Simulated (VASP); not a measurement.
Set up this calculation in VASP 6.6.1, as the native input.

- Task: single point
- Functional: PBEsol
- Potentials or basis: VASP PAW PBE potentials, release 64 (Si, Ge_d, O)
- Cutoff: 600 eV
- k mesh: 1 × 1 × 1, shifted
- Occupations: fermi-dirac, width 0.05 eV
- Spin: no spin polarisation
- Dipole correction: no
- Further INCAR settings: LREAL = Auto; ALGO = Normal; EDIFF = 1e-06; NBANDS = 259

The structure of Si19Ge5O48 lies in POSCAR:

```
Si19Ge5O48
1.0
    9.9247371831      0.0045139416      0.0000000000
   -4.9584589032      8.5792897116      0.0000000000
    0.0000000000      0.0000000000     10.9446960714
Si Ge O
19 5 48
Direct
    0.2259670000      0.0000860000      0.1659450000
    0.2388010000      0.0078710000      0.6673900000
    0.2344840000      0.4980680000      0.1667930000
    0.7377660000      0.0005670000      0.1679260000
    0.7257510000      0.9883360000      0.6704570000
    0.7338820000      0.5021000000      0.1656880000
    0.7329500000      0.5032300000      0.6651320000
    0.0091980000      0.2291750000      0.3342380000
    0.9937050000      0.7372630000      0.3312870000
    0.0009940000      0.7390030000      0.8290570000
    0.5040150000      0.2372430000      0.8355140000
    0.4969440000      0.7361210000      0.3322650000
    0.4994480000      0.7278200000      0.8355470000
    0.2705310000      0.2686620000      0.0010770000
    0.2709280000      0.2668150000      0.5003940000
    0.2630250000      0.7748510000      0.4967740000
    0.7650390000      0.2650260000      0.0043560000
    0.7696420000      0.7685950000      0.9981310000
    0.7597250000      0.7654600000      0.4990640000
    0.2297900000      0.5010180000      0.6638310000
    0.9945190000      0.2246340000      0.8346810000
    0.5015840000      0.2292510000      0.3320050000
    0.2635720000      0.7648180000      0.9987420000
    0.7732590000      0.2624840000      0.5033080000
    0.2088150000      0.1439680000      0.1134680000
    0.2085050000      0.1433800000      0.6132680000
    0.1944620000      0.6284330000      0.1164530000
    0.2026590000      0.6497940000      0.6084860000
    0.7058870000      0.1330780000      0.1105480000
    0.6998140000      0.1295520000      0.6239750000
    0.7114840000      0.6385850000      0.1054590000
    0.7018110000      0.6355870000      0.6067550000
    0.3506810000      0.0541890000      0.2773810000
    0.3708050000      0.0763300000      0.7738780000
    0.3684030000      0.5736150000      0.2708190000
    0.3577120000      0.5608190000      0.7884240000
    0.8699700000      0.0705020000      0.2747820000
    0.8480280000      0.0434000000      0.7842260000
    0.8604570000      0.5716590000      0.2760360000
    0.8647430000      0.5793290000      0.7702970000
    0.4391980000      0.2945370000      0.4556470000
    0.4332250000      0.2949110000      0.9448280000
    0.4210810000      0.7952600000      0.4360680000
    0.4429100000      0.7991430000      0.9452880000
    0.9507070000      0.2914640000      0.4493480000
    0.9321080000      0.2975600000      0.9528500000
    0.9211700000      0.7963200000      0.4376630000
    0.9323960000      0.7972310000      0.9395520000
    0.1458830000      0.2002580000      0.3882070000
    0.1460500000      0.2014730000      0.8889130000
    0.1303960000      0.7150990000      0.3913530000
    0.1299550000      0.6971810000      0.8794210000
    0.6470770000      0.1903610000      0.3779050000
    0.6375740000      0.2081940000      0.8946890000
    0.6271110000      0.7055700000      0.3943710000
    0.6388940000      0.7057080000      0.8905920000
    0.0771820000      0.3603190000      0.2276950000
    0.0469960000      0.3524210000      0.7105260000
    0.0614070000      0.8635650000      0.2199900000
    0.0762740000      0.8737430000      0.7251720000
    0.5652910000      0.3703210000      0.2175560000
    0.5753210000      0.3682800000      0.7283180000
    0.5752540000      0.8675940000      0.2263530000
    0.5609680000      0.8472040000      0.7199610000
    0.2927590000      0.4313330000      0.0549370000
    0.3012580000      0.4359610000      0.5459460000
    0.2881460000      0.9406070000      0.0520390000
    0.2952790000      0.9392740000      0.5554180000
    0.7937290000      0.4278160000      0.0617450000
    0.7949420000      0.4380960000      0.5546110000
    0.7954730000      0.9294400000      0.0587470000
    0.7886130000      0.9285860000      0.5574140000
```

One way to write it, as run:

INCAR

```
SYSTEM = Si19Ge5O48
ALGO = Normal
EDIFF = 1E-6
ENCUT = 600
GGA = PS
GGA_COMPAT = .False.
ISIF = 2
ISMEAR = -1
LASPH = .True.
LCHARG = .False.
LREAL = Auto
LWAVE = .False.
NBANDS = 259
NELM = 120
PREC = Accurate
SIGMA = 0.05
```

KPOINTS

```
Automatic mesh
0
Gamma
  1 1 1
  0.5 0.5 0.5
```

Potentials or basis: VASP PAW PBE potentials, release 64 (Si, Ge_d, O).

Command:

```bash
$ cat potpaw_PBE.64/Si/POTCAR potpaw_PBE.64/Ge_d/POTCAR potpaw_PBE.64/O/POTCAR > POTCAR
$ mpirun -np 1 vasp_std > vasp.out
```

It gave:

```json
{"Pressure": "0.1 GPa", "Largest force": "0.118 eV/Å", "Band gap on the k mesh": "5.45 eV"}
```

Caveat: the k points lie up to 0.73 Å⁻¹ apart; the PAW data sets were made with another functional, which shifts forces and pressure a little; a shifted mesh leaves out Γ, where band edges can lie.

It took 24 min on 1 thread of AMD EPYC 7R13, on a shared host, peak memory 1.2 GiB.
